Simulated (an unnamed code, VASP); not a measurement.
CaF2: VASP beside the unnamed code

File INCAR:

```
SYSTEM = CaF2
PREC = Accurate
ENCUT = 600
EDIFF = 1E-6
ISMEAR = -1
SIGMA = 0.02
LREAL = .False.
LASPH = .True.
NELM = 120
ALGO = Normal
ISIF = 2
LWAVE = .False.
LCHARG = .False.
GGA = PS
NBANDS = 19
GGA_COMPAT = .False.
```

Contents of KPOINTS:

```
regular mesh
0
Gamma
  8 8 8
  0 0 0
```

Contents of POSCAR:

```
CaF2
1.0
    0.0000000000      2.7129189108      2.7129189108
    2.7129189108      0.0000000000      2.7129189108
    2.7129189108      2.7129189108      0.0000000000
Ca F
1 2
Direct
    0.0000000000      0.0000000000      0.0000000000
    0.2500000000      0.2500000000      0.2500000000
    0.7500000000      0.7500000000      0.7500000000
```

Input for the unnamed code:

```yaml
crystal:
  lattice:
    - [0.0, 2.7129189108, 2.7129189108]
    - [2.7129189108, 0.0, 2.7129189108]
    - [2.7129189108, 2.7129189108, 0.0]
  atoms:
    - { symbol: Ca, position: [0.0, 0.0, 0.0] }
    - { symbol: F, position: [0.25, 0.25, 0.25] }
    - { symbol: F, position: [0.75, 0.75, 0.75] }
kpoints:
  mp_grid: { grid: [8, 8, 8] }
  band_path:
    path:
      - [0.0, 0.0, 0.0]
      - [0.5, 0.0, 0.5]
      - [0.625, 0.25, 0.625]
      - [0.375, 0.375, 0.75]
      - [0.0, 0.0, 0.0]
      - [0.5, 0.5, 0.5]
      - [0.5, 0.25, 0.75]
      - [0.5, 0.0, 0.5]
    npoints: 5
scf:
  occupations: { method: fermi_dirac, width: 0.02 }
hamiltonian:
  xc: pbesol
  pseudopotentials: { kind: all_electron, lapw: { basis_error: 0.001 } }
output:
  forces: true
  stress: true
  eigenvalues: true
```

Change from the starting cell: volume scaled by 0.98.

Alike in both runs: task single point; functional PBEsol; k mesh 8 × 8 × 8; occupations fermi-dirac, width 0.02 eV; no spin polarisation.

|  | VASP | unnamed code |
| --- | --- | --- |
| version | VASP 6.6.1 | unnamed code |
| potentials or method | VASP PAW PBE potentials, release 64 (Ca_sv, F), cutoff 600 eV | all-electron LAPW, scalar-relativistic |

```csv
,VASP,unnamed code,unnamed code less VASP
gap on the k mesh at the Fermi level (eV),7.21,7.22,+0.012
pressure (GPa),0.0,-0.3,-0.28
```

VASP's potentials were made for PBE, not for PBEsol. The unnamed code ran all-electron here, and VASP with PAW potentials.

Run times:

|  | VASP | unnamed code |
| --- | --- | --- |
| wall time | not given | 10 s |
| run on | 1 core | 1 thread |
| processor | Intel Xeon 6975P-C (Granite Rapids) | Arm Neoverse V1 |
| launch command | `mpirun -np 1 vasp_std > vasp.out` | `dft run input.yaml --threads 1 --pin off --max-ram 6144MiB --backend cpu --events-out ev --progress --plain --runs-dir out` |

Each run was timed once on a host shared with other jobs, which can slow it. A run may also have computed things that aren't shown. The unnamed code was a development build.
